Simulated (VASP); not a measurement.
# Bi2Se3 in VASP: single point with PBE+D3(BJ)

Aim: the single point of Bi2Se3 with PBE+D3(BJ).

All numbers are computed with VASP 6.6.1; they aren't measurements. Logs are shortened: lines on timing, memory, paths and dates and some standing lists are left out, and cuts for length are marked.

### Step 1. The cell of the first run

The cell holds a slab with vacuum, 5 atoms: a = 4.124 Å, b = 4.124 Å, c = 28.620 Å, α = 90.00°, β = 90.00°, γ = 120.00°.

### Step 2. Single point, PBE+D3(BJ)

INCAR reads:

```
SYSTEM = Bi2Se3
PREC = Accurate
ENCUT = 400
EDIFF = 1E-6
ISMEAR = 0
SIGMA = 0.04
LREAL = .False.
LASPH = .True.
NELM = 120
ALGO = Normal
ISIF = 2
LWAVE = .False.
LCHARG = .True.
LDIPOL = .True.
IDIPOL = 3
DIPOL = 0.5 0.5 0.615
GGA = PE
IVDW = 12
LELF = .True.
LVHAR = .True.
LVACPOTAV = .True.
NBANDS = 32
GGA_COMPAT = .False.
NELMDL = -8
```

KPOINTS reads:

```
regular mesh
0
Gamma
  12 12 1
  0 0 0
```

POSCAR reads:

```
Bi2Se3
1.0
    4.1235613761      0.0000000000      0.0000000000
   -2.0617806881      3.5711089058      0.0000000000
    0.0000000000      0.0000000000     28.6200000000
Se Bi
3 2
Direct
    0.0000000000      0.0000000000      0.4919087147
    0.3333333333      0.6666666667      0.6146399860
    0.6666666667      0.3333333333      0.7375519614
    0.6666666667      0.3333333333      0.5470145684
    0.0000000000      0.0000000000      0.6823464274
```

Potentials or basis: VASP PAW PBE potentials, release 64 (Se, Bi_d).

On the command line:

```console
cat potpaw_PBE.64/Se/POTCAR potpaw_PBE.64/Bi_d/POTCAR > POTCAR
mpirun -np 1 vasp_std > vasp.out
```

OUTCAR:

```text
SYSTEM = Bi2Se3
   PREC = Accurate
   ENCUT = 400
   EDIFF = 1E-6
   ISMEAR = 0
   LREAL = .False.
   LASPH = .True.
   NELM = 120
   ISIF = 2
   GGA = PE
   IVDW = 12
   NELMDL = -8
 IVDW          = 12

 ion  position               nearest neighbor table
   1  0.000  0.000  0.492-   4 2.86   4 2.86   4 2.86
   2  0.333  0.667  0.615-   4 3.07   4 3.07   4 3.07   5 3.07   5 3.07   5 3.07
   3  0.667  0.333  0.738-   5 2.86   5 2.86   5 2.86
   4  0.667  0.333  0.547-   1 2.86   1 2.86   1 2.86   2 3.07   2 3.07   2 3.07
   5  0.000  0.000  0.682-   3 2.86   3 2.86   3 2.86   2 3.07   2 3.07   2 3.07

  LATTYP: Found a hexagonal cell.
 ALAT       =     4.1235613761
 C/A-ratio  =     6.9406024040

  Lattice vectors:

 A1 = (   4.1235613761,   0.0000000000,   0.0000000000)
 A2 = (  -2.0617806881,   3.5711089058,   0.0000000000)
 A3 = (   0.0000000000,   0.0000000000,  28.6200000000)

Analysis of symmetry for initial positions (statically):
=====================================================================
 Subroutine PRICEL returns:
 Original cell was already a primitive cell.

 Routine SETGRP: Setting up the symmetry group for a
 hexagonal supercell.

 Subroutine GETGRP returns: Found  6 space group operations
 (whereof  6 operations were pure point group operations)
 out of a pool of 24 trial point group operations.

The static configuration has the point symmetry C_3v.

Analysis of symmetry for dynamics (positions and initial velocities):
=====================================================================
 Subroutine PRICEL returns:
 Original cell was already a primitive cell.

 Routine SETGRP: Setting up the symmetry group for a
 hexagonal supercell.

 Subroutine GETGRP returns: Found  6 space group operations
 (whereof  6 operations were pure point group operations)
 out of a pool of 24 trial point group operations.

The dynamic configuration has the point symmetry C_3v.

 Subroutine INISYM returns: Found  6 space group operations
 (whereof  6 operations are pure point group operations),
 and found     1 'primitive' translations

----------------------------------------------------------------------------------------

                                     Primitive cell

  volume of cell :     421.4492

  direct lattice vectors                    reciprocal lattice vectors
     4.123561376  0.000000000  0.000000000     0.242508819  0.140012532  0.000000000
    -2.061780688  3.571108906  0.000000000     0.000000000  0.280025064  0.000000000
     0.000000000  0.000000000 28.620000000     0.000000000  0.000000000  0.034940601

  length of vectors
     4.123561376  4.123561376 28.620000000     0.280025064  0.280025064  0.034940601

  position of ions in fractional coordinates (direct lattice)
     0.000000000  0.000000000  0.491908715
     0.333333333  0.666666667  0.614639986
     0.666666667  0.333333333  0.737551961
     0.666666667  0.333333333  0.547014568
     0.000000000  0.000000000  0.682346427

  ion indices of the primitive-cell ions
   primitive index   ion index
                 1           1
                 2           2
                 3           3
                 4           4
                 5           5

----------------------------------------------------------------------------------------

 KPOINTS: regular mesh

Automatic generation of k-mesh.
 Grid dimensions read from file:
 generate k-points for:   12   12    1

 Generating k-lattice:

  Cartesian coordinates                     Fractional coordinates (reciprocal lattice)
     0.020209068  0.011667711  0.000000000     0.083333333  0.000000000  0.000000000
     0.000000000  0.023335422  0.000000000     0.000000000  0.083333333  0.000000000
     0.000000000  0.000000000  0.034940601     0.000000000  0.000000000  1.000000000

  Length of vectors
     0.023335422  0.023335422  0.034940601

  Shift w.r.t. Gamma in fractional coordinates (k-lattice)
     0.000000000  0.000000000  0.000000000

 Subroutine IBZKPT returns following result:
 ===========================================

 Found     19 irreducible k-points:

 Following reciprocal coordinates:
            Coordinates               Weight
  0.000000  0.000000  0.000000      1.000000
  0.083333  0.000000  0.000000      6.000000
  0.166667  0.000000  0.000000      6.000000
  0.250000  0.000000  0.000000      6.000000
  0.333333  0.000000  0.000000      6.000000
  0.416667  0.000000  0.000000      6.000000
[... 11 lines left out ...]
  0.333333  0.250000  0.000000     12.000000
  0.333333  0.333333  0.000000      2.000000
   k-points           NKPTS =     19   k-points in BZ     NKDIM =     19   number of bands    NBANDS=     32
   number of dos      NEDOS =    301   number of ions     NIONS =      5
   total plane-waves  NPLWV = 150528
   dimension x,y,z NGX =    28 NGY =   28 NGZ =  192
   dimension x,y,z NGXF=    56 NGYF=   56 NGZF=  384
   ions per type =               3   2
   NGX,Y,Z   is equivalent  to a cutoff of  11.29, 11.29, 11.15 a.u.
   NGXF,Y,Z  is equivalent  to a cutoff of  22.58, 22.58, 22.31 a.u.
 SYSTEM =  Bi2Se3
   PREC   = accura    normal or accurate (medium, high low for compatibility)
   ISTART =      0    job   : 0-new  1-cont  2-samecut
   ICHARG =      2    charge: 1-file 2-atom 10-const
   ISPIN  =      1    spin polarized calculation?
   LNONCOLLINEAR =      F non collinear calculations
   LSORBIT =      F    spin-orbit coupling
   LASPH  =      T    aspherical Exc in radial PAW
   ENCUT  =  400.0 eV  29.40 Ry    5.42 a.u.   6.72  6.72 46.67*2*pi/ulx,y,z
   NELM   =    120;   NELMIN=  2; NELMDL= -8     # of ELM steps
   EDIFF  = 0.1E-05   stopping-criterion for ELM
   LREAL  =      F    real-space projection
   EDIFFG = 0.1E-04   stopping-criterion for IOM
   NSW    =      0    number of steps for IOM
   IBRION =     -1    ionic relax: 0-MD 1-quasi-New 2-CG
   NFREE  =      0    steps in history (QN), initial steepest desc. (CG)
   ISIF   =      2    stress and relaxation
   ISYM   =      2    0-nonsym 1-usesym 2-fastsym
   POTIM  = 0.5000    time-step for ionic-motion
   TEBEG  =    0.0;   TEEND  =   0.0 temperature during run
   PSTRESS=    0.0 pullay stress
   NELECT =      48.0000    total number of electrons
   NUPDOWN=      -1.0000    fix difference up-down
   EMIN   =  10.00;   EMAX   =-10.00  energy-range for DOS
   EFERMI =   0.00;   METHOD = LEGACY
   ISMEAR =     0;   SIGMA  =   0.04  broadening in eV -4-tet -1-fermi 0-gaus
   EFERMI_NEDOS =   21; number of points for ismear=-14 and -15
   IALGO  =     38    algorithm
   IMIX   =      4    mixing-type and parameters
     AMIX     =   0.40;   BMIX     =  1.00
     AMIX_MAG =   1.60;   BMIX_MAG =  1.00
  volume/ion in A,a.u.               =      84.29       568.82
  Fermi-wavevector in a.u.,A,eV,Ry     =   0.793549  1.499589  8.567852  0.629719
  Thomas-Fermi vector in A             =   1.899506
   LORBIT       =      0    0 simple, 1 ext, 2 COOP (PROOUT), +10 PAW based schemes
   GGA     = PE    functional components
   LHFCALC =     F    Hartree Fock is set to
   AEXX    =    0.0000 exact exchange contribution
   IVDW    =    12    specifies the selected vdW correction
   LEPSILON=     F    determine dielectric tensor
   LRPA    =     F    only Hartree local field effects (RPA)
 non-spin polarized calculation
 Gauss-broadening in eV      SIGMA  =   0.04
  energy-cutoff  :      400.00
  volume of cell :      421.45
 maximum number of plane-waves:      7691
 NGX is ok and might be reduce to    28
   NGX = 13   NGY = 13   NGZ = 93

 dipolmoment           0.000000      0.000000      0.000917 electrons x Angstroem

 number of electron      47.9999997 magnetization

 dipolmoment           0.000000      0.000000     -0.000046 electrons x Angstroem

 Free energy of the ion-electron system (eV)
  ---------------------------------------------------
  ext. energy  EPLUGINS =         0.00000000
  ---------------------------------------------------
  free energy    TOTEN  =       -20.19646845 eV

  energy without entropy =      -20.19646845  energy(sigma->0) =      -20.19646845

 E-fermi :  -2.2722     XC(G=0):  -3.5995

 val. band max:       -2.4691038905   @ k =   0.1667   0.0833   0.0000
 cond. band min:      -1.5324495357   @ k =   0.0000   0.0000   0.0000
 fundamental gap:      0.9366543548
 Fermi energy:        -2.2722333079

 k-point     1 :       0.0000    0.0000    0.0000
  band No.  band energies     occupation
      1     -25.0375      2.00000
      2     -25.0375      2.00000
      3     -25.0352      2.00000
      4     -25.0352      2.00000
      5     -25.0257      2.00000
      6     -25.0228      2.00000
[... 24 lines left out ...]
     31       3.0008      0.00000
     32       3.0335      0.00000

 k-point     2 :       0.0833    0.0000    0.0000
  band No.  band energies     occupation
      1     -25.0383      2.00000
      2     -25.0359      2.00000
      3     -25.0357      2.00000
      4     -25.0334      2.00000
      5     -25.0246      2.00000
      6     -25.0218      2.00000
[... 24 lines left out ...]
     31       3.0969      0.00000
     32       3.1208      0.00000

 k-point     3 :       0.1667    0.0000    0.0000
  band No.  band energies     occupation
      1     -25.0409      2.00000
      2     -25.0381      2.00000
      3     -25.0308      2.00000
      4     -25.0285      2.00000
      5     -25.0221      2.00000
      6     -25.0194      2.00000
[... 24 lines left out ...]
     31       3.2180      0.00000
     32       3.3478      0.00000

 k-point     4 :       0.2500    0.0000    0.0000
  band No.  band energies     occupation
      1     -25.0451      2.00000
      2     -25.0417      2.00000
      3     -25.0247      2.00000
      4     -25.0238      2.00000
      5     -25.0224      2.00000
      6     -25.0196      2.00000
[... 24 lines left out ...]
     31       2.8093      0.00000
     32       3.6888      0.00000

 k-point     5 :       0.3333    0.0000    0.0000
  band No.  band energies     occupation
      1     -25.0501      2.00000
      2     -25.0459      2.00000
      3     -25.0272      2.00000
      4     -25.0224      2.00000
      5     -25.0214      2.00000
      6     -25.0182      2.00000
[... 409 lines left out ...]
     31       2.8716      0.00000
     32       4.6215      0.00000

 k-point    17 :       0.2500    0.2500    0.0000
  band No.  band energies     occupation
      1     -25.0444      2.00000
      2     -25.0414      2.00000
      3     -25.0280      2.00000
      4     -25.0232      2.00000
      5     -25.0224      2.00000
      6     -25.0214      2.00000
[... 24 lines left out ...]
     31       3.9391      0.00000
     32       3.9823      0.00000

 k-point    18 :       0.3333    0.2500    0.0000
  band No.  band energies     occupation
      1     -25.0433      2.00000
      2     -25.0405      2.00000
      3     -25.0305      2.00000
      4     -25.0234      2.00000
      5     -25.0222      2.00000
      6     -25.0195      2.00000
[... 24 lines left out ...]
     31       3.8245      0.00000
     32       4.8913      0.00000

 k-point    19 :       0.3333    0.3333    0.0000
  band No.  band energies     occupation
      1     -25.0396      2.00000
      2     -25.0382      2.00000
      3     -25.0346      2.00000
      4     -25.0248      2.00000
      5     -25.0178      2.00000
      6     -25.0175      2.00000
[... 24 lines left out ...]
     31       4.8568      0.00000
     32       4.8603      0.00000

------------------------ aborting loop because EDIFF is reached ----------------------------------------

 Edisp (eV)   -1.59603

 E8    (eV) :    -0.7521

  FORCE on cell =-STRESS in cart. coord.  units (eV):
  Direction    XX          YY          ZZ          XY          YZ          ZX
  --------------------------------------------------------------------------------------
  -------------------------------------------------------------------------------------
  Total       0.02234     0.02234     0.04549    -0.00000     0.00000    -0.00000
  in kB       0.08492     0.08492     0.17292    -0.00000     0.00000    -0.00000
  external pressure =        0.11 kB  Pullay stress =        0.00 kB

 VOLUME and BASIS-vectors are now :
 -----------------------------------------------------------------------------
  energy-cutoff  :      400.00
  volume of cell :      421.45
      direct lattice vectors                 reciprocal lattice vectors
     4.123561376  0.000000000  0.000000000     0.242508819  0.140012532  0.000000000
    -2.061780688  3.571108906  0.000000000     0.000000000  0.280025064  0.000000000
     0.000000000  0.000000000 28.620000000     0.000000000  0.000000000  0.034940601

 POSITION                                       TOTAL-FORCE (eV/Angst)
 -----------------------------------------------------------------------------------
      0.00000      0.00000     14.07843        -0.000000     -0.000000     -0.032011
     -0.00000      2.38074     17.59100         0.000000      0.000000      0.009125
      2.06178      1.19037     21.10874        -0.000000      0.000000      0.012482
      2.06178      1.19037     15.65556         0.000000      0.000000      0.015435
      0.00000      0.00000     19.52875         0.000000      0.000000     -0.005031
 -----------------------------------------------------------------------------------
    total drift:                                0.000000     -0.000000      0.000037

  FREE ENERGIE OF THE ION-ELECTRON SYSTEM (eV)
  ---------------------------------------------------
  free  energy   TOTEN  =       -21.7925028138 eV

  energy  without entropy=      -21.7925028138  energy(sigma->0) =      -21.79250281

 vacuum level on the upper side and lower side of the slab         3.473         3.473
```

Wall time 5 min (1 thread of Intel Xeon (Emerald Rapids), shared host); peak memory 0.49 GiB.

What came out:

```yaml
Free_energy: -21.7925 eV
Largest_force: 0.032 eV/Å
Band_gap_on_the_k_mesh: 0.94 eV (least direct gap 1.30 eV)
Dispersion_energy_per_atom: -0.319 eV
```

Forces in eV/Å, atoms in the order of the input:
```
Se   0.000  0.000 -0.032
Se   0.000  0.000  0.009
Se   0.000  0.000  0.012
Bi   0.000  0.000  0.015
Bi   0.000  0.000 -0.005
```

Levels at points of the mesh, in eV from the valence-band top:
```
           k point  band 22  band 23  band 24  band 25  band 26  band 27
(0.00, 0.00, 0.00)    -0.64    -0.64    -0.37     0.94     2.19     2.19
(0.50, 0.00, 0.00)    -1.06    -0.81    -0.58     1.72     2.84     2.86
```

Caveat: spin-orbit coupling is left out, which moves the levels of the heavy elements.
